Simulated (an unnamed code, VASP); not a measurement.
# Si: VASP beside the unnamed code

```xyz
4
Lattice="3.6607 0.0000 0.0000 -1.8304 3.1703 0.0000 0.0000 0.0000 6.7823" Properties=species:S:1:pos:R:3 pbc="T T T"
Si    0.0000    2.1135    0.3952
Si    1.8304    1.0568    3.7863
Si    0.0000    2.1135    2.9960
Si    1.8304    1.0568    6.3871
```

Alike in both runs: task single point; functional LDA; k mesh 12 × 12 × 6; occupations gaussian, width 0.03 eV; no spin polarisation.

```csv
,VASP,unnamed code
version,VASP 6.6.1,unnamed code
potentials or method,"VASP PAW LDA potentials, release 64 (Si)","scalar-relativistic, plane waves, PAW"
plane-wave cutoff (eV),520,420
valence electrons in the cell,16,16
```

```csv
,VASP,unnamed code,unnamed code less VASP
gap on the k mesh at the Fermi level (eV),0.40,0.40,+0.005
least direct gap on the mesh (eV),0.40,0.40,+0.005
pressure (GPa),3.1,3.0,-0.06
"traceless stress, the component that is largest in VASP (GPa)",-16.19,-16.09,+0.100
rms of the force components (eV/Å),0.831,0.830,-0.0007
```

The unnamed code warns that its potentials were made for another functional, while VASP's fit it. LDA's correlation is that of Perdew and Zunger in VASP and of Perdew and Wang (1992) in the unnamed code. Atom by atom the forces differ by 0.001 eV/Å (rms over components).

Run times:

|  | VASP | unnamed code |
| --- | --- | --- |
| wall time | not given | 4.1 s |
| run on | 1 core | 2 threads |
| processor | AMD EPYC 9R45 (Zen 5) | Arm Neoverse N1 |
| launch command | `mpirun -np 1 vasp_std > vasp.out` | `dft run input.yaml --threads 2 --pin off --max-ram 4096MiB --backend cpu --events-out ev --progress --plain --runs-dir out` |

Each time is that of a single run on a host shared with other jobs, which can slow it. A run may also have computed things that aren't shown. The unnamed code was a development build. These times show the scale of the cost.
